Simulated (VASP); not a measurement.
# La2TaO5 (Cmcm) in VASP: single point with PBE

Aim: the single point of La2TaO5 with PBE.

Everything below comes from runs of VASP 6.6.1. Logs are shortened: lines on timing, memory, paths and dates and some standing lists are left out, and cuts for length are marked.

### Step 1. The cell of the first run

It takes space group Cmcm (No. 63, orthorhombic). Conventional cell: a = 4.053 Å, b = 12.197 Å, c = 11.061 Å, α = 90.00°, β = 90.00°, γ = 90.00°. Within 3.1 Å of La (site symmetry m) lie 6 O at 2.33 to 2.73 Å. Within 2.6 Å of Ta (site symmetry m2m) lie 6 O at 1.96 to 2.15 Å. O (site symmetry m) has 1 Ta at 1.96 Å and 2 La at 2.40 to 2.46 Å and 1 O at 2.62 Å within 2.7 Å. Within 3.0 Å of O (site symmetry m) lie 1 Ta at 2.15 Å and 3 La at 2.33 to 2.48 Å and 5 O at 2.62 to 2.91 Å. O (site symmetry m2m) has 2 Ta at 2.07 Å and 2 La at 2.73 Å and 4 O at 2.80 Å within 2.9 Å.

### Step 2. Single point, PBE

Contents of INCAR:

```
SYSTEM = La2TaO5
PREC = Accurate ; ENCUT = 600
EDIFF = 1E-6 ; ISMEAR = 0
SIGMA = 0.15 ; LREAL = .False.
LASPH = .True. ; NELM = 200
ALGO = Normal ; ISIF = 2
LWAVE = .False. ; LCHARG = .False.
GGA = PE ; NBANDS = 77
GGA_COMPAT = .False. ; LMAXMIX = 6
```

Contents of KPOINTS:

```
Automatic mesh
0
Gamma
  3 3 1
  0 0 0
```

Contents of POSCAR:

```
La2TaO5
1.0
    2.0265995013     -6.0987429463      0.0000000000
    2.0265995013      6.0987429463      0.0000000000
    0.0000000000      0.0000000000     11.0610267614
La Ta O
4 2 10
Direct
    0.1385485123      0.8614514877      0.9194929379
    0.1385485123      0.8614514877      0.5805070621
    0.8614514877      0.1385485123      0.4194929379
    0.8614514877      0.1385485123      0.0805070621
    0.8351252560      0.1648747440      0.7500000000
    0.1648747440      0.8351252560      0.2500000000
    0.9455068586      0.0544931414      0.8785929011
    0.9455068586      0.0544931414      0.6214070989
    0.7320182090      0.2679817910      0.9078118998
    0.7320182090      0.2679817910      0.5921881002
    0.0544931414      0.9455068586      0.3785929011
    0.0544931414      0.9455068586      0.1214070989
    0.2679817910      0.7320182090      0.4078118998
    0.2679817910      0.7320182090      0.0921881002
    0.3012529870      0.6987470130      0.7500000000
    0.6987470130      0.3012529870      0.2500000000
```

Potentials or basis: VASP PAW PBE potentials, release 64 (La, Ta_pv, O).

On the command line:

```console
> cat potpaw_PBE.64/La/POTCAR potpaw_PBE.64/Ta_pv/POTCAR potpaw_PBE.64/O/POTCAR > POTCAR
> mpirun -np 1 vasp_std > vasp.out
```

OUTCAR:

```text
SYSTEM = La2TaO5
   PREC = Accurate
   ENCUT = 600
   EDIFF = 1E-6
   ISMEAR = 0
   LREAL = .False.
   LASPH = .True.
   NELM = 200
   ISIF = 2
   GGA = PE

 ion  position               nearest neighbor table
   1  0.139  0.861  0.919-   9 2.33   9 2.33   7 2.40  12 2.46  14 2.48  15 2.73
   2  0.139  0.861  0.581-  10 2.33  10 2.33   8 2.40  11 2.46  13 2.48  15 2.73
   3  0.861  0.139  0.419-  13 2.33  13 2.33  11 2.40   8 2.46  10 2.48  16 2.73
   4  0.861  0.139  0.081-  14 2.33  14 2.33  12 2.40   7 2.46   9 2.48  16 2.73
   5  0.835  0.165  0.750-   7 1.96   8 1.96  15 2.07  15 2.07  10 2.15   9 2.15
   6  0.165  0.835  0.250-  11 1.96  12 1.96  16 2.07  16 2.07  14 2.15  13 2.15
   7  0.946  0.054  0.879-   5 1.96   1 2.40   4 2.46
   8  0.946  0.054  0.621-   5 1.96   2 2.40   3 2.46
   9  0.732  0.268  0.908-   5 2.15   1 2.33   1 2.33   4 2.48
  10  0.732  0.268  0.592-   5 2.15   2 2.33   2 2.33   3 2.48
  11  0.054  0.946  0.379-   6 1.96   3 2.40   2 2.46
  12  0.054  0.946  0.121-   6 1.96   4 2.40   1 2.46
  13  0.268  0.732  0.408-   6 2.15   3 2.33   3 2.33   2 2.48
  14  0.268  0.732  0.092-   6 2.15   4 2.33   4 2.33   1 2.48
  15  0.301  0.699  0.750-   5 2.07   5 2.07   2 2.73   1 2.73
  16  0.699  0.301  0.250-   6 2.07   6 2.07   4 2.73   3 2.73

  LATTYP: Found a base centered orthorhombic cell.
 ALAT       =     4.0531990026
 B/A-ratio  =     3.0093478965
 C/A-ratio  =     2.7289621739

  Lattice vectors:

 A1 = (   2.0265995013,  -6.0987429463,   0.0000000000)
 A2 = (   2.0265995013,   6.0987429463,   0.0000000000)
 A3 = (   0.0000000000,   0.0000000000,  11.0610267614)

Analysis of symmetry for initial positions (statically):
=====================================================================
 Subroutine PRICEL returns:
 Original cell was already a primitive cell.

 Routine SETGRP: Setting up the symmetry group for a
 base centered orthorhombic supercell.

 Subroutine GETGRP returns: Found  8 space group operations
 (whereof  4 operations were pure point group operations)
 out of a pool of  8 trial point group operations.

The static configuration has the point symmetry C_2h.
 The point group associated with its full space group is D_2h.

Analysis of symmetry for dynamics (positions and initial velocities):
=====================================================================
 Subroutine PRICEL returns:
 Original cell was already a primitive cell.

 Routine SETGRP: Setting up the symmetry group for a
 base centered orthorhombic supercell.

 Subroutine GETGRP returns: Found  8 space group operations
 (whereof  4 operations were pure point group operations)
 out of a pool of  8 trial point group operations.

The dynamic configuration has the point symmetry C_2h.
 The point group associated with its full space group is D_2h.
[... 117 lines left out ...]
   NELECT =     126.0000    total number of electrons
   NUPDOWN=      -1.0000    fix difference up-down
   EMIN   =  10.00;   EMAX   =-10.00  energy-range for DOS
   EFERMI =   0.00;   METHOD = LEGACY
   ISMEAR =     0;   SIGMA  =   0.15  broadening in eV -4-tet -1-fermi 0-gaus
   EFERMI_NEDOS =   21; number of points for ismear=-14 and -15
   IALGO  =     38    algorithm
   IMIX   =      4    mixing-type and parameters
     AMIX     =   0.40;   BMIX     =  1.00
     AMIX_MAG =   1.60;   BMIX_MAG =  1.00
  volume/ion in A,a.u.               =      17.09       115.32
  Fermi-wavevector in a.u.,A,eV,Ry     =   1.264505  2.389567 21.755337  1.598972
  Thomas-Fermi vector in A             =   2.397806
   LORBIT       =      0    0 simple, 1 ext, 2 COOP (PROOUT), +10 PAW based schemes
   GGA     = PE    functional components
   LHFCALC =     F    Hartree Fock is set to
   AEXX    =    0.0000 exact exchange contribution
   IVDW    =     0    specifies the selected vdW correction
   LEPSILON=     F    determine dielectric tensor
   LRPA    =     F    only Hartree local field effects (RPA)
 non-spin polarized calculation
 Gauss-broadening in eV      SIGMA  =   0.15
  energy-cutoff  :      600.00
  volume of cell :      273.42
 maximum number of plane-waves:      9140
 NGX is ok and might be reduce to    54

 number of electron     125.9999988 magnetization

 Free energy of the ion-electron system (eV)
  ---------------------------------------------------
  ext. energy  EPLUGINS =         0.00000000
  ---------------------------------------------------
  free energy    TOTEN  =      -142.14865905 eV

  energy without entropy =     -142.12891013  energy(sigma->0) =     -142.13878459

 E-fermi :   7.1433     XC(G=0):  -9.7835

 val. band max:        6.9555075552   @ k =   0.3333   0.3333   0.0000
 cond. band min:       7.2395925574   @ k =   0.0000   0.0000   0.0000
 fundamental gap:      0.2840850023
 Fermi energy:         7.1432735260

 k-point     1 :       0.0000    0.0000    0.0000
  band No.  band energies     occupation
      1     -30.2696      2.00000
      2     -30.2696      2.00000
      3     -30.1724      2.00000
      4     -30.1708      2.00000
      5     -30.1362      2.00000
      6     -30.1362      2.00000
[... 301 lines left out ...]
     74       8.6767      0.00000
     75       8.7059      0.00000
 [bands above 75 left out]

------------------------ aborting loop because EDIFF is reached ----------------------------------------

  FORCE on cell =-STRESS in cart. coord.  units (eV):
  Direction    XX          YY          ZZ          XY          YZ          ZX
  --------------------------------------------------------------------------------------
  -------------------------------------------------------------------------------------
  Total       -0.5278402     -0.1382552     -0.1753014      0.0000000      0.0000000      0.0000000
  in kB       -3.0929959     -0.8101366     -1.0272171      0.0000000      0.0000000      0.0000000
  external PRESSURE =      -1.6434499 kB  Pullay stress =       0.0000000 kB

 VOLUME and BASIS-vectors are now :
 -----------------------------------------------------------------------------
  energy-cutoff  :      600.00
  volume of cell :      273.42
      direct lattice vectors                 reciprocal lattice vectors
     2.026599501 -6.098742946  0.000000000     0.246718703 -0.081984108  0.000000000
     2.026599501  6.098742946  0.000000000     0.246718703  0.081984108  0.000000000
     0.000000000  0.000000000 11.061026761     0.000000000  0.000000000  0.090407520

 POSITION                                       TOTAL-FORCE (eV/Angst)
 -----------------------------------------------------------------------------------
      2.02660      4.40880     10.17054         0.000000     -0.015035      0.008472
      2.02660      4.40880      6.42100         0.000000     -0.015035     -0.008472
      2.02660     -4.40880      4.64002         0.000000      0.015035      0.008472
      2.02660     -4.40880      0.89049         0.000000      0.015035     -0.008472
      2.02660     -4.08769      8.29577         0.000000      0.028626      0.000000
      2.02660      4.08769      2.76526         0.000000     -0.028626      0.000000
[... 8 lines left out ...]
      2.02660      2.42421      8.29577         0.000000      0.007325     -0.000000
      2.02660     -2.42421      2.76526         0.000000     -0.007325      0.000000
 -----------------------------------------------------------------------------------
    total drift:                               -0.000000     -0.000000      0.000000

  FREE ENERGIE OF THE ION-ELECTRON SYSTEM (eV)
  ---------------------------------------------------
  free  energy   TOTEN  =      -142.1486590508 eV

  energy  without entropy=     -142.1289101287  energy(sigma->0) =     -142.13878459
```

OSZICAR:

```text
N       E                     dE             d eps       ncg     rms          rms(c)
DAV:   1     0.208746705048E+04    0.20875E+04   -0.53960E+04   640   0.267E+03
DAV:   2     0.632842164646E+03   -0.14546E+04   -0.13720E+04   704   0.629E+02
DAV:   3     0.812944957746E+02   -0.55155E+03   -0.52741E+03   848   0.315E+02
DAV:   4    -0.128328612606E+03   -0.20962E+03   -0.20275E+03  1020   0.152E+02
DAV:   5    -0.166991723385E+03   -0.38663E+02   -0.38316E+02  1208   0.698E+01    0.465E+01
DAV:   6    -0.140799945547E+03    0.26192E+02   -0.17407E+02  1016   0.517E+01    0.192E+01
DAV:   7    -0.142257533743E+03   -0.14576E+01   -0.24459E+01  1184   0.297E+01    0.947E+00
DAV:   8    -0.142181575575E+03    0.75958E-01   -0.30996E+00  1184   0.932E+00    0.378E+00
DAV:   9    -0.142124504771E+03    0.57071E-01   -0.77115E-01  1096   0.458E+00    0.622E-01
DAV:  10    -0.142143308347E+03   -0.18804E-01   -0.20762E-01  1208   0.223E+00    0.545E-01
DAV:  11    -0.142143921974E+03   -0.61363E-03   -0.26335E-02  1224   0.105E+00    0.298E-01
DAV:  12    -0.142149119769E+03   -0.51978E-02   -0.26718E-02  1104   0.760E-01    0.235E-01
DAV:  13    -0.142148470714E+03    0.64906E-03   -0.54451E-03  1128   0.457E-01    0.926E-02
DAV:  14    -0.142148545476E+03   -0.74762E-04   -0.22621E-03  1056   0.213E-01    0.342E-02
DAV:  15    -0.142148613245E+03   -0.67769E-04   -0.23883E-04  1192   0.111E-01    0.150E-02
DAV:  16    -0.142148655683E+03   -0.42438E-04   -0.84618E-05  1048   0.457E-02    0.725E-03
DAV:  17    -0.142148658426E+03   -0.27426E-05   -0.12928E-05  1024   0.261E-02    0.364E-03
DAV:  18    -0.142148659051E+03   -0.62510E-06   -0.55429E-06   832   0.134E-02
   1 F= -.14214866E+03 E0= -.14213878E+03  d E =-.197489E-01
```

stdout:

```text
POSCAR found type information on POSCAR LaTaO
 POSCAR found :  3 types and      16 ions
 scaLAPACK will be used
 LDA part: xc-table for (Slater+PW92), standard interpolation
 POSCAR, INCAR and KPOINTS ok, starting setup
 FFT: planning ... GRIDC
 FFT: planning ... GRID_SOFT
 FFT: planning ... GRID
 WAVECAR not read
 entering main loop
```

Run time: 6.1 min. Hardware: 1 thread of Intel Xeon 8481C, shared host; peak memory 0.63 GiB.

Results:

```
Free energy            : -142.1487 eV
Pressure               : -0.2 GPa
Largest force          : 0.083 eV/Å
Band gap on the k mesh : 0.28 eV (least direct gap 0.49 eV)
```

Forces on the atoms (eV/Å):
```
La   0.000 -0.015  0.008
La   0.000 -0.015 -0.008
La   0.000  0.015  0.008
La   0.000  0.015 -0.008
Ta   0.000  0.029  0.000
Ta   0.000 -0.029  0.000
O    0.000 -0.054  0.063
O    0.000 -0.054 -0.063
O    0.000  0.039  0.046
O    0.000  0.039 -0.046
O    0.000  0.054  0.063
O    0.000  0.054 -0.063
O    0.000 -0.039  0.046
O    0.000 -0.039 -0.046
O    0.000  0.007  0.000
O    0.000 -0.007  0.000
```

Caveat: the k points lie up to 0.57 Å⁻¹ apart; spin-orbit coupling is left out, which moves the levels of the heavy elements. A k mesh can miss the band edges.
